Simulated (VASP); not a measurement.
Write the native input for VASP 6.6.1 that does the following.

```
Task                   : single point
Functional             : PBE
Potentials or basis    : VASP PAW PBE potentials, release 64 (Ra_sv, F)
Cutoff                 : 520 eV
k mesh                 : 10 × 10 × 10
Occupations            : gaussian, width 0.05 eV
Spin                   : no spin polarisation
Dipole correction      : no
Further INCAR settings : ALGO = Normal; EDIFF = 1e-06; NBANDS = 19
```

The structure of RaF2 lies in POSCAR:

```
RaF2
1.0
    0.0000000000      3.2210957254      3.2210957254
    3.2210957254      0.0000000000      3.2210957254
    3.2210957254      3.2210957254      0.0000000000
Ra F
1 2
Direct
    0.0000000000      0.0000000000      0.0000000000
    0.2500000000      0.2500000000      0.2500000000
    0.7500000000      0.7500000000      0.7500000000
```

The input as run:

INCAR

```
SYSTEM = RaF2
  PREC = Accurate
  ENCUT = 520
  EDIFF = 1E-6
  ISMEAR = 0
  SIGMA = 0.05
  LREAL = .False.
  LASPH = .True.
  NELM = 100
  ALGO = Normal
  ISIF = 2
  LWAVE = .False.
  LCHARG = .False.
  GGA = PE
  NBANDS = 19
```

KPOINTS

```
Automatic mesh
0
Gamma
  10 10 10
  0 0 0
```

Potentials or basis: VASP PAW PBE potentials, release 64 (Ra_sv, F).

Command:

```bash
$ cat potpaw_PBE.64/Ra_sv/POTCAR potpaw_PBE.64/F/POTCAR > POTCAR
$ mpirun -np 1 vasp_std > vasp.out
```

It gave:

| Quantity | Value |
| --- | --- |
| Pressure | -0.1 GPa |
| Band gap on the k mesh | 5.94 eV (least direct gap 6.07 eV) |

Caveat: spin-orbit coupling is left out, which moves the levels of the heavy elements.

Run time: 110 s on 1 thread of Intel(R) Xeon(R) Platinum 8559C (Emerald Rapids) (shared host), peak memory 0.24 GiB.
